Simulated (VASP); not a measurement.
# PbO2 (Fm-3m) in VASP: elastic constants with PBEsol

Aim: the elastic constants of PbO2 with PBEsol.

All numbers are computed with VASP 6.6.1; they aren't measurements. Logs are shortened: lines on timing, memory, paths and dates and some standing lists are left out, and cuts for length are marked.

## Step 1: The cell of the first run

It takes space group Fm-3m (No. 225, cubic). The conventional cell has a = 5.404 Å, b = 5.404 Å, c = 5.404 Å, α = 90.00°, β = 90.00°, γ = 90.00°. Within 3.1 Å of Pb (site symmetry m-3m) lie 8 O at 2.34 Å. O (site symmetry -43m) has 4 Pb at 2.34 Å and 6 O at 2.70 Å within 3.1 Å.

## Step 2: Elastic constants, PBEsol

INCAR

```
SYSTEM = PbO2
  PREC = Accurate
  ENCUT = 600
  EDIFF = 1E-8
  ISMEAR = -1
  SIGMA = 0.05
  LREAL = .False.
  LASPH = .True.
  NELM = 100
  ALGO = Normal
  ISIF = 3
  LWAVE = .False.
  LCHARG = .False.
  GGA = PS
  NBANDS = 20
  IBRION = 6
  NFREE = 2
  POTIM = 0.015
  NSW = 1
```

KPOINTS

```
Automatic mesh
0
Gamma
  8 8 8
  0 0 0
```

POSCAR

```
PbO2
1.0
    0.0000000000      2.7019920000      2.7019920000
    2.7019920000      0.0000000000      2.7019920000
    2.7019920000      2.7019920000      0.0000000000
Pb O
1 2
Direct
    0.0000000000      0.0000000000      0.0000000000
    0.7500000000      0.7500000000      0.7500000000
    0.2500000000      0.2500000000      0.2500000000
```

Potentials or basis: VASP PAW PBE potentials, release 64 (Pb_d, O).

Run with:

```sh
> cat potpaw_PBE.64/Pb_d/POTCAR potpaw_PBE.64/O/POTCAR > POTCAR
> mpirun -np 1 vasp_std > vasp.out
```

OUTCAR:

```text
SYSTEM = PbO2
   PREC = Accurate
   ENCUT = 600
   EDIFF = 1E-8
   ISMEAR = -1
   LREAL = .False.
   LASPH = .True.
   NELM = 100
   ISIF = 3
   GGA = PS
   IBRION = 6
   NFREE = 2
   POTIM = 0.015
   NSW = 1

 ion  position               nearest neighbor table
   1  0.000  0.000  0.000-   2 2.34   2 2.34   2 2.34   3 2.34   3 2.34   3 2.34   3 2.34   2 2.34

   2  0.750  0.750  0.750-   1 2.34   1 2.34   1 2.34   1 2.34
   3  0.250  0.250  0.250-   1 2.34   1 2.34   1 2.34   1 2.34

  LATTYP: Found a face centered cubic cell.
 ALAT       =     5.4039840000

  Lattice vectors:

 A1 = (   0.0000000000,   2.7019920000,   2.7019920000)
 A2 = (   2.7019920000,   0.0000000000,   2.7019920000)
 A3 = (   2.7019920000,   2.7019920000,   0.0000000000)

Analysis of symmetry for initial positions (statically):
=====================================================================
 Subroutine PRICEL returns:
 Original cell was already a primitive cell.

 Routine SETGRP: Setting up the symmetry group for a
 face centered cubic supercell.

 Subroutine GETGRP returns: Found 48 space group operations
 (whereof 48 operations were pure point group operations)
 out of a pool of 48 trial point group operations.

The static configuration has the point symmetry O_h .

Analysis of symmetry for dynamics (positions and initial velocities):
=====================================================================
 Subroutine PRICEL returns:
 Original cell was already a primitive cell.

 Routine SETGRP: Setting up the symmetry group for a
 face centered cubic supercell.

 Subroutine GETGRP returns: Found 48 space group operations
 (whereof 48 operations were pure point group operations)
 out of a pool of 48 trial point group operations.

The dynamic configuration has the point symmetry O_h .

 Subroutine INISYM returns: Found 48 space group operations
 (whereof 48 operations are pure point group operations),
 and found     1 'primitive' translations

----------------------------------------------------------------------------------------

                                     Primitive cell

  volume of cell :      39.4532

  direct lattice vectors                    reciprocal lattice vectors
     0.000000000  2.701992000  2.701992000    -0.185048660  0.185048660  0.185048660
     2.701992000  0.000000000  2.701992000     0.185048660 -0.185048660  0.185048660
     2.701992000  2.701992000  0.000000000     0.185048660  0.185048660 -0.185048660

  length of vectors
     3.821193732  3.821193732  3.821193732     0.320513682  0.320513682  0.320513682

  position of ions in fractional coordinates (direct lattice)
     0.000000000  0.000000000  0.000000000
     0.750000000  0.750000000  0.750000000
     0.250000000  0.250000000  0.250000000

  ion indices of the primitive-cell ions
   primitive index   ion index
                 1           1
                 2           2
                 3           3

----------------------------------------------------------------------------------------

 KPOINTS: Automatic mesh

Automatic generation of k-mesh.
 Grid dimensions read from file:
 generate k-points for:    8    8    8

 Generating k-lattice:

  Cartesian coordinates                     Fractional coordinates (reciprocal lattice)
[... 105 lines left out ...]
  ext. energy  EPLUGINS =         0.00000000
  ---------------------------------------------------
  free energy    TOTEN  =       -16.77249063 eV

  energy without entropy =      -16.76568046  energy(sigma->0) =      -16.76908555

------------------------ aborting loop because EDIFF is reached ----------------------------------------

  FORCE on cell =-STRESS in cart. coord.  units (eV):
  Direction    XX          YY          ZZ          XY          YZ          ZX
  --------------------------------------------------------------------------------------
  -------------------------------------------------------------------------------------
  Total       -1.3474887     -1.3474887     -1.3474887      0.0000000     -0.0000000      0.0000000
  in kB      -54.7209380    -54.7209380    -54.7209380      0.0000000     -0.0000000      0.0000000
  external PRESSURE =     -54.7209380 kB  Pullay stress =       0.0000000 kB
[... 92 lines left out ...]
  FREE ENERGIE OF THE ION-ELECTRON SYSTEM (eV)
  ---------------------------------------------------
  free  energy   TOTEN  =       -16.7849574228 eV

  energy  without entropy=      -16.7784108348  energy(sigma->0) =      -16.78168413

[... ionic steps 4 to 14 ...]

--------------------------------------- Ionic step       15  -------------------------------------------

 number of electron      25.9999997 magnetization

------------------------ aborting loop because EDIFF is reached ----------------------------------------
[... 69 lines left out ...]
--------------------------------------- Ionic step       17  -------------------------------------------

 number of electron      25.9999997 magnetization

 Free energy of the ion-electron system (eV)
  ---------------------------------------------------
  ext. energy  EPLUGINS =         0.00000000
  ---------------------------------------------------
  free energy    TOTEN  =       -16.77178577 eV

  energy without entropy =      -16.76497218  energy(sigma->0) =      -16.76837897

 E-fermi :   5.4628     XC(G=0): -11.4198

 val. band max:        5.4406568093   @ k =  -0.3750   0.5000   0.1250
 cond. band min:       5.4959609694   @ k =   0.5000   0.2500  -0.2500
 fundamental gap:      0.0553041601
 Fermi energy:         5.4628204740

 k-point     1 :       0.0000    0.0000    0.0000
  band No.  band energies     occupation
      1     -12.9873      2.00000
      2     -10.1507      2.00000
      3     -10.1329      2.00000
      4     -10.1287      2.00000
      5     -10.0852      2.00000
      6      -9.8853      2.00000
[... 541 lines left out ...]
     19      20.7180      0.00000
     20      23.3243      0.00000

 [... further k-points ...]

------------------------ aborting loop because EDIFF is reached ----------------------------------------

  FORCE on cell =-STRESS in cart. coord.  units (eV):
  Direction    XX          YY          ZZ          XY          YZ          ZX
  --------------------------------------------------------------------------------------
  -------------------------------------------------------------------------------------
  Total       -1.3423854     -1.3460405     -1.3460405      0.0000000     -0.0178125      0.0000000
  in kB      -54.5136973    -54.6621300    -54.6621300      0.0000000     -0.7233577      0.0000000
  external PRESSURE =     -54.6126524 kB  Pullay stress =       0.0000000 kB
[... 18 lines left out ...]
  FREE ENERGIE OF THE ION-ELECTRON SYSTEM (eV)
  ---------------------------------------------------
  free  energy   TOTEN  =       -16.7717857695 eV

  energy  without entropy=      -16.7649721769  energy(sigma->0) =      -16.76837897

 INTERNAL STRAIN TENSORS FROM STRAINED CELLS
 ============================================

 INTERNAL STRAIN TENSOR FOR ION    1 for displacements in x,y,z  (eV/Angst):
          X           Y           Z          XY          YZ          ZX
  --------------------------------------------------------------------------------
  x     0.00000    -0.00000     0.00000     0.00000     0.00000     0.00000
  y     0.00000    -0.00000     0.00000     0.00000     0.00000    -0.00000
  z    -0.00000    -0.00000    -0.00000     0.00000    -0.00000     0.00000

 INTERNAL STRAIN TENSORS FROM DISPLACED ATOMS
 ============================================

 INTERNAL STRAIN TENSOR FOR ION    1 for displacements in x,y,z  (eV/Angst):
          X           Y           Z          XY          YZ          ZX
  --------------------------------------------------------------------------------
  x     0.00000     0.00000     0.00000     0.00000     0.00000     0.00000
  y     0.00000     0.00000     0.00000     0.00000     0.00000     0.00000
  z     0.00000     0.00000     0.00000     0.00000     0.00000     0.00000

 INTERNAL STRAIN TENSOR FOR ION    3 for displacements in x,y,z  (eV/Angst):
          X           Y           Z          XY          YZ          ZX
  --------------------------------------------------------------------------------
  x    -0.00000    -0.00000    -0.00000     0.00000    -1.18142     0.00000
  y    -0.00000     0.00000    -0.00000     0.00000     0.00000    -1.18142
  z    -0.00000    -0.00000    -0.00000    -1.18142     0.00000     0.00000

 Eigenvectors and eigenvalues of the dynamical matrix
 ----------------------------------------------------

   1 f  =   12.109032 THz    76.083293 2PiTHz  403.913835 cm-1    50.078910 meV
             X         Y         Z           dx          dy          dz
      0.000000  0.000000  0.000000     0.000000   -0.000000   -0.000000
      4.052988  4.052988  4.052988     0.000000   -0.000000   -0.707107
      1.350996  1.350996  1.350996    -0.000000    0.000000    0.707107
[... 43 lines left out ...]
   9 f/i=    0.004488 THz     0.028200 2PiTHz    0.149708 cm-1     0.018561 meV
             X         Y         Z           dx          dy          dz
      0.000000  0.000000  0.000000     0.528099   -0.766098    0.000314
      4.052988  4.052988  4.052988     0.147021   -0.213279    0.000088
      1.350996  1.350996  1.350996     0.147021   -0.213279    0.000088

--------------------------------------------------------------------------------------------------------

 ELASTIC MODULI CONTR FROM IONIC RELAXATION (kBar)
 Direction    XX          YY          ZZ          XY          YZ          ZX
 --------------------------------------------------------------------------------
 XX          -0.0000      0.0000     -0.0000     -0.0000     -0.0000     -0.0000
 YY           0.0000     -0.0000      0.0000     -0.0000     -0.0000      0.0000
 ZZ          -0.0000      0.0000     -0.0000     -0.0000     -0.0000     -0.0000
 XY          -0.0000     -0.0000     -0.0000    -11.8094     -0.0000      0.0000
 YZ          -0.0000     -0.0000     -0.0000     -0.0000    -11.8094     -0.0000
 ZX          -0.0000      0.0000     -0.0000      0.0000     -0.0000    -11.8094
 --------------------------------------------------------------------------------

 TOTAL ELASTIC MODULI (kBar)
 Direction    XX          YY          ZZ          XY          YZ          ZX
 --------------------------------------------------------------------------------
 XX        2799.0366    545.9546    545.9546     -0.0000      0.0000     -0.0000
 YY         545.9546   2799.0366    545.9546     -0.0000     -0.0000      0.0000
 ZZ         545.9546    545.9546   2799.0366      0.0000     -0.0000      0.0000
 XY          -0.0000     -0.0000      0.0000     18.7787     -0.0000      0.0000
 YZ           0.0000     -0.0000     -0.0000     -0.0000     18.7787     -0.0000
 ZX          -0.0000      0.0000      0.0000      0.0000     -0.0000     18.7787
 --------------------------------------------------------------------------------
```

Wall time 21 min (1 thread of Intel Xeon 8259CL, shared host); peak memory 0.37 GiB.

What came out:

```yaml
Elastic_constants_C11_C12_C44: 274, 49, 2 GPa
Voigt_bulk_modulus: 124 GPa
Highest_phonon_frequency_at_Γ_LO-TO_splitting_left_out: 404 cm⁻¹
```

Phonon frequencies in cm⁻¹ (negative: imaginary):
```tsv
q point	frequencies
(0.000, 0.000, 0.000)	0 0 0 239 239 239 404 404 404
```

Elastic tensor in Voigt notation (GPa, in the Cartesian axes of the cell as first typed):
```
274  49  49   0   0   0
 49 274  49   0   0   0
 49  49 274   0   0   0
  0   0   0   2   0   0
  0   0   0   0   2   0
  0   0   0   0   0   2
```

Clamped-ion elastic tensor (GPa):
```
274  49  49   0   0   0
 49 274  49   0   0   0
 49  49 274   0   0   0
  0   0   0   3   0   0
  0   0   0   0   3   0
  0   0   0   0   0   3
```

Pressure term: the cell is under a tension of 5.5 GPa (a pressure of −5.5 GPa), the mean of the first three numbers on the first "in kB" line of OUTCAR. With IBRION = 6, VASP's tables follow a convention in which the nine constants of the upper-left block (C11, C12, …, C33) lack the cell's pressure, while stability, moduli and sound speeds follow from the slopes of stress against strain, which include it. So 5.5 GPa was taken from those nine, and the others, such as C44, are unchanged. That makes C11 274 GPa in place of 280, and the Voigt bulk modulus 124 GPa in place of 130. The table in the OUTCAR excerpt is as VASP printed it.

Caveat: the cell is under stress, which shifts elastic constants; the PAW data sets were made with another functional, which shifts forces and pressure a little; spin-orbit coupling is left out, which moves the levels of the heavy elements.
